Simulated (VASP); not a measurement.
Set up this calculation in VASP 6.6.1, as the native input.

- Task: single point
- Functional: r2SCAN
- Potentials or basis: VASP PAW PBE potentials, release 64 (Cr_pv)
- Cutoff: 550 eV
- k mesh: 11 × 11 × 11
- Occupations: fermi-dirac, width 0.1 eV
- Spin: no spin polarisation
- Dipole correction: no
- Further INCAR settings: ALGO = Normal; EDIFF = 1e-06; NBANDS = 19

The system is Cr.

```
Cr
1.0
     0.00000    2.52271    2.52271
     2.52271    0.00000    2.52271
     2.52271    2.52271    0.00000
Cr
2
Direct
  0.12500 0.12500 0.12500
  0.87500 0.87500 0.87500
```

This isn't the form of Cr at room conditions, which is bcc.

The input as run:

POSCAR

```
Cr
1.0
    0.0000000000      2.5227133963      2.5227133963
    2.5227133963      0.0000000000      2.5227133963
    2.5227133963      2.5227133963      0.0000000000
Cr
2
Direct
    0.1250000000      0.1250000000      0.1250000000
    0.8750000000      0.8750000000      0.8750000000
```

INCAR.step1

```
PREC = Accurate
ENCUT = 550
ISMEAR = -1
SIGMA = 0.1
LREAL = False
LASPH = True
NELM = 120
NBANDS = 19
GGA = PE
ALGO = Normal
EDIFF = 1E-5
LWAVE = True
LCHARG = False
GGA_COMPAT = False
```

INCAR.step2

```
PREC = Accurate
ENCUT = 550
EDIFF = 1E-6
ISMEAR = -1
SIGMA = 0.1
LREAL = False
LASPH = True
NELM = 120
ALGO = Normal
ISIF = 2
LWAVE = False
LCHARG = True
METAGGA = R2SCAN
LMIXTAU = True
LELF = True
LVHAR = True
NBANDS = 19
ISTART = 1
GGA_COMPAT = False
```

KPOINTS

```
regular mesh
0
Gamma
  11 11 11
```

Potentials or basis: VASP PAW PBE potentials, release 64 (Cr_pv).

Command:

```bash
$ cat potpaw_PBE.64/Cr_pv/POTCAR > POTCAR
$ cp INCAR.step1 INCAR
$ mpirun -np 1 vasp_std > vasp.out
$ cp INCAR.step2 INCAR
$ mpirun -np 1 vasp_std > vasp.out
```

It gave:

The pressure is 1.2 GPa. The band gap on the k mesh is zero (bands 12 and 13 overlap by 0.76 eV).

Caveat: the PAW data sets were made with another functional, which shifts forces and pressure a little; the run has no spin polarisation.

It took 2.2 min on 1 thread of Intel(R) Xeon(R) Platinum 8375C CPU @ 2.90GHz (Ice Lake) (shared host), peak memory 0.18 GiB.
